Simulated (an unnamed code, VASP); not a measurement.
# AlPH in VASP and in the unnamed code

INCAR

```
ALGO = Normal
DIPOL = 0.5 0.5 0.300
EDIFF = 1E-6
ENCUT = 400
GGA = PE
GGA_COMPAT = False
IDIPOL = 3
ISIF = 2
ISMEAR = 0
ISPIN = 2
IVDW = 12
LASPH = True
LCHARG = False
LDIPOL = True
LORBIT = 11
LREAL = False
LWAVE = False
MAGMOM = 0 0 1
NBANDS = 16
NELM = 200
NELMDL = -8
PREC = Accurate
SIGMA = 0.05
```

The input KPOINTS:

```
k-points
0
Gamma
  9 9 1
```

Contents of POSCAR:

```
AlPH
1.0
    3.9263056458      0.0000000000      0.0000000000
   -1.9631528229      3.4002804323      0.0000000000
    0.0000000000      0.0000000000     17.0087508995
Al P H
1 1 1
Direct
    0.3333333333      0.6666666667      0.2356875542
    0.6666666667      0.3333333333      0.2351730602
    1.2222222222     -0.2222222222      0.4279415310
```

Input for the unnamed code:

```yaml
crystal:
  lattice:
    - [3.9263056458, 0.0, 0.0]
    - [-1.9631528229, 3.4002804323, 0.0]
    - [0.0, 0.0, 17.0087508995]
  atoms:
    - { symbol: Al, position: [0.3333333333, 0.6666666667, 0.2356875542] }
    - { symbol: P, position: [0.6666666667, 0.3333333333, 0.2351730602] }
    - { symbol: H, position: [1.2222222222, -0.2222222222, 0.427941531], spin: 1.0 }
basis:
  ecutwfc: 420
kpoints:
  mp_grid: { grid: [9, 9, 1] }
hamiltonian:
  xc: pbe
  pseudopotentials: { kind: paw, paw: { folder: soft_1 } }
  dispersion: d3bj
scf:
  occupations: { method: gaussian, width: 0.05 }
output:
  forces: true
  eigenvalues: true
  populations: true
magnetization:
  spin_polarized: true
efield:
  axis: 3
  dipole_correction: true
  ramp_width: 0.04
```

Alike in both runs: task single point; functional PBE; dispersion D3(BJ); k mesh 9 × 9 × 1; occupations gaussian, width 0.05 eV; collinear spin.

|  | VASP | unnamed code |
| --- | --- | --- |
| version | VASP 6.6.1 | unnamed code |
| potentials or method | VASP PAW PBE potentials, release 64 (Al, P, H), cutoff 400 eV | scalar-relativistic, plane waves, PAW |
| valence electrons in the cell | 9 | 9 |

|  | VASP | unnamed code | unnamed code less VASP |
| --- | --- | --- | --- |
| gap on the k mesh at the Fermi level (eV) | 2.01 | 2.00 | -0.004 |
| least direct gap on the mesh (eV) | 2.46 | 2.46 | 0.000 |
| rms of the force components (eV/Å) | 0.030 | 0.030 | +0.0001 |
| net moment per atom (μB) | 0.33 | 0.33 | 0.000 |
| size of the moment on the site where the two differ most (μB) | 0.38 | 0.90 | +0.522 |

Site moments also hang on the region over which each program counts them. Atom by atom the forces differ by 0.000 eV/Å (rms over components). The unnamed code's warnings: stability check not made.

Cost of the runs:

|  | VASP | unnamed code |
| --- | --- | --- |
| wall time | not given | 29 s |
| run on | 1 core | 1 thread |
| processor | Intel Xeon 8259CL | Arm Neoverse N1 |
| launch command | `mpirun -np 1 vasp_std > vasp.out` | `dft run input.yaml --threads 1 --pin off --max-ram 3072MiB --backend cpu --events-out ev --progress --plain --runs-dir out` |

Each time is that of a single run on a host shared with other jobs, which can slow it. A time includes anything else that the run computed. The unnamed code was a development build. These times show the scale of the cost.
